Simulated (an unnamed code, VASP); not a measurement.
WSe2 in VASP and in the unnamed code

File INCAR:

```
PREC = Accurate ; ENCUT = 400
EDIFF = 1E-6 ; ISMEAR = 0
SIGMA = 0.04 ; LREAL = False
LASPH = True ; NELM = 120
ALGO = Normal ; ISIF = 2
LWAVE = False ; LCHARG = True
LDIPOL = True ; IDIPOL = 3
DIPOL = 0.5 0.5 0.650 ; GGA = PS
IVDW = 13 ; LELF = True
LVHAR = True ; LVACPOTAV = True
NBANDS = 20 ; GGA_COMPAT = False
NELMDL = -8
```

The input KPOINTS:

```
regular mesh
0
Gamma
  12 12 1
```

The input POSCAR:

```
WSe2
1.0
    3.2499139867      0.0000000000      0.0000000000
   -1.6249569934      2.8145080726      0.0000000000
    0.0000000000      0.0000000000     25.3967271206
Se W
2 1
Direct
    0.6666666667      0.3333333333      0.5837856594
    0.6666666667      0.3333333333      0.7165506578
    0.3333333333      0.6666666667      0.6503902140
```

Input for the unnamed code:

```yaml
crystal:
  lattice:
    - [3.2499139867, 0.0, 0.0]
    - [-1.6249569934, 2.8145080726, 0.0]
    - [0.0, 0.0, 25.3967271206]
  atoms:
    - { symbol: Se, position: [0.6666666667, 0.3333333333, 0.5837856594] }
    - { symbol: W, position: [0.3333333333, 0.6666666667, 0.650390214] }
    - { symbol: Se, position: [0.6666666667, 0.3333333333, 0.7165506578] }
basis:
  ecutwfc: 420
kpoints:
  mp_grid: { grid: [12, 12, 1] }
hamiltonian:
  xc: pbesol
  dispersion: d4
  pseudopotentials: { kind: paw, paw: { folder: soft_1 } }
scf:
  occupations: { method: gaussian, width: 0.04 }
  n_extra_bands: 7
  max_iter: 160
output:
  forces: true
  eigenvalues: true
efield:
  axis: 3
  dipole_correction: true
```

Alike in both runs: task single point; functional PBEsol; dispersion D4; k mesh 12 × 12 × 1; occupations gaussian, width 0.04 eV; no spin polarisation.

```csv
,VASP,unnamed code
version,VASP 6.6.1,unnamed code
potentials or method,"VASP PAW PBE potentials, release 64 (Se, W_sv), cutoff 400 eV","scalar-relativistic, plane waves, PAW"
valence electrons in the cell,26,46
```

|  | VASP | unnamed code | unnamed code less VASP |
| --- | --- | --- | --- |
| gap on the k mesh at the Fermi level (eV) | 1.63 | 1.63 | -0.002 |
| least direct gap on the mesh (eV) | 1.79 | 1.79 | +0.004 |
| rms of the force components (eV/Å) | 0.079 | 0.095 | +0.0164 |

VASP's potentials were made for PBE, not for PBEsol, and the unnamed code warns of the same on its side. VASP's potentials hold 26 valence electrons a cell and the unnamed code's 46, so a difference there can come from the potentials and not from the codes.

Spin-orbit coupling is off throughout.

Run times:

|  | VASP | unnamed code |
| --- | --- | --- |
| wall time | not given | 3.7 s |
| run on | 1 core | 4 threads |
| processor | Intel Xeon 6975P-C (Granite Rapids) | Intel Xeon Platinum 8488C (Sapphire Rapids) |
| launch command | `mpirun -np 1 vasp_std > vasp.out` | `dft run input.yaml --threads 4 --pin off --max-ram 12288MiB --backend cpu --events-out ev --progress --plain --runs-dir out` |

Each time is that of a single run on a host shared with other jobs, which can slow it. A run may also have computed things that aren't shown. The unnamed code was a development build. These times show the scale of the cost.
